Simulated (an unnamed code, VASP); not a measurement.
One calculation of Nb, two programs

INCAR

```
PREC = Accurate
ENCUT = 520
EDIFF = 1E-6
ISMEAR = 0
SIGMA = 0.15
LREAL = False
LASPH = True
NELM = 80
ALGO = Fast
ISIF = 2
LWAVE = False
LCHARG = False
GGA = PS
NBANDS = 12
```

KPOINTS

```
regular mesh
0
Gamma
  20 20 20
```

Contents of POSCAR:

```
Nb
1.0
    0.0000000000      2.0304000000      2.2842000000
    2.0304000000      0.0000000000      2.2842000000
    2.0304000000      2.0304000000      0.0000000000
Nb
1
Direct
    0.0000000000      0.0000000000      0.0000000000
```

Input for the unnamed code:

```yaml
crystal:
  lattice:
    - [0.0, 2.0304, 2.2842]
    - [2.0304, 0.0, 2.2842]
    - [2.0304, 2.0304, 0.0]
  atoms:
    - { symbol: Nb, position: [0.0, 0.0, 0.0] }
basis:
  ecutwfc: 420
kpoints:
  mp_grid: { grid: [20, 20, 20] }
hamiltonian:
  xc: pbesol
scf:
  occupations: { method: gaussian, width: 0.15 }
output:
  forces: true
  stress: true
  eigenvalues: true
```

Change from the starting cell: strain -0.040 along x and y, +0.080 along z, atoms carried along.

Alike in both runs: task single point; functional PBEsol; k mesh 20 × 20 × 20; occupations gaussian, width 0.15 eV; no spin polarisation.

|  | VASP | unnamed code |
| --- | --- | --- |
| version | VASP 6.6.1 | unnamed code |
| potentials or method | VASP PAW PBE potentials, release 64 (Nb_sv) | scalar-relativistic, plane waves, PAW |
| plane-wave cutoff (eV) | 520 | 420 |
| valence electrons in the cell | 13 | 13 |

|  | VASP | unnamed code | unnamed code less VASP |
| --- | --- | --- | --- |
| gap on the k mesh at the Fermi level (eV) | none | none | - |
| pressure (GPa) | -8.1 | -7.8 | +0.32 |
| traceless stress, the component that is largest in VASP (GPa) | 9.60 | 9.66 | +0.059 |

VASP's potentials were made for PBE, not for PBEsol. A gap of «none» marks a metal or a gap that the smearing closes. The functional is the same, so the differences come from potentials, cutoffs and numerics.

Run times:

- unnamed code: 3.7 s of wall time on 1 thread (processor not recorded), started by `dft run input.yaml --threads 1 --pin off --max-ram 1228MiB --backend cpu --events-out ev --progress --plain --runs-dir out`.

Each run was timed once on a shared host, so it is rough. A time includes anything else that the run computed. The unnamed code was a development build.
